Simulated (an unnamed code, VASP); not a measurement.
One calculation of AlN, two programs

File INCAR:

```
PREC = Accurate
ENCUT = 520
EDIFF = 1E-6
ISMEAR = 0
SIGMA = 0.05
LREAL = F
LASPH = T
NELM = 120
ALGO = Normal
ISIF = 2
LWAVE = F
LCHARG = T
LDIPOL = T
IDIPOL = 3
DIPOL = 0.5 0.5 0.409
GGA = PE
IVDW = 12
LELF = T
LVHAR = T
LVACPOTAV = T
NBANDS = 16
GGA_COMPAT = F
NELMDL = -8
```

Contents of KPOINTS:

```
regular mesh
0
Gamma
  9 9 1
```

Contents of POSCAR:

```
AlN
1.0
    3.1210849907      0.0000000000      0.0000000000
   -1.5605424954      2.7029388893      0.0000000000
    0.0000000000      0.0000000000     17.5000000000
Al N
2 2
Direct
    0.3333333333      0.6666666667      0.2571428571
    1.2222222222     -0.2222222222      0.5600000000
    0.6666666667      0.3333333333      0.2571428571
    0.8888888889      0.1111111111      0.5600000000
```

Input for the unnamed code:

```yaml
crystal:
  lattice:
    - [3.1210849907, 0.0, 0.0]
    - [-1.5605424954, 2.7029388893, 0.0]
    - [0.0, 0.0, 17.5]
  atoms:
    - { symbol: Al, position: [0.3333333333, 0.6666666667, 0.2571428571] }
    - { symbol: "N", position: [0.6666666667, 0.3333333333, 0.2571428571] }
    - { symbol: Al, position: [1.2222222222, -0.2222222222, 0.56] }
    - { symbol: "N", position: [0.8888888889, 0.1111111111, 0.56] }
basis:
  ecutwfc: 420
kpoints:
  mp_grid: { grid: [9, 9, 1] }
hamiltonian:
  xc: pbe
  pseudopotentials: { kind: paw, paw: { folder: soft_1 } }
  dispersion: d3bj
scf:
  occupations: { method: gaussian, width: 0.05 }
output:
  forces: true
  eigenvalues: true
  write_density: true
  write_potential: true
  elf: true
  volumetric_format: npy
efield:
  axis: 3
  dipole_correction: true
  ramp_width: 0.04
```

Alike in both runs: task single point; functional PBE; dispersion D3(BJ); k mesh 9 × 9 × 1; occupations gaussian, width 0.05 eV; no spin polarisation.

|  | VASP | unnamed code |
| --- | --- | --- |
| version | VASP 6.6.1 | unnamed code |
| potentials or method | VASP PAW PBE potentials, release 64 (Al, N), cutoff 520 eV | scalar-relativistic, plane waves, PAW |
| valence electrons in the cell | 16 | 16 |

```csv
,VASP,unnamed code,unnamed code less VASP
gap on the k mesh at the Fermi level (eV),2.61,2.61,-0.001
least direct gap on the mesh (eV),3.33,3.33,-0.004
rms of the force components (eV/Å),0.013,0.013,+0.0001
```

The unnamed code's warnings: xc potential rough in thin density.

Run times:

|  | unnamed code | VASP |
| --- | --- | --- |
| wall time | 6.4 s | not given |
| run on | 1 thread | 1 core |
| processor | Intel Xeon Platinum 8259CL (Skylake/Cascade Lake) | Intel Xeon 6975P-C (Granite Rapids) |
| launch command | `dft run input.yaml --threads 1 --pin off --max-ram 3072MiB --backend cpu --events-out ev --progress --plain --runs-dir out` | `mpirun -np 1 vasp_std > vasp.out` |

Each run was timed once on a host shared with other jobs, which can slow it. A run may also have computed things that aren't shown. The unnamed code was a development build.
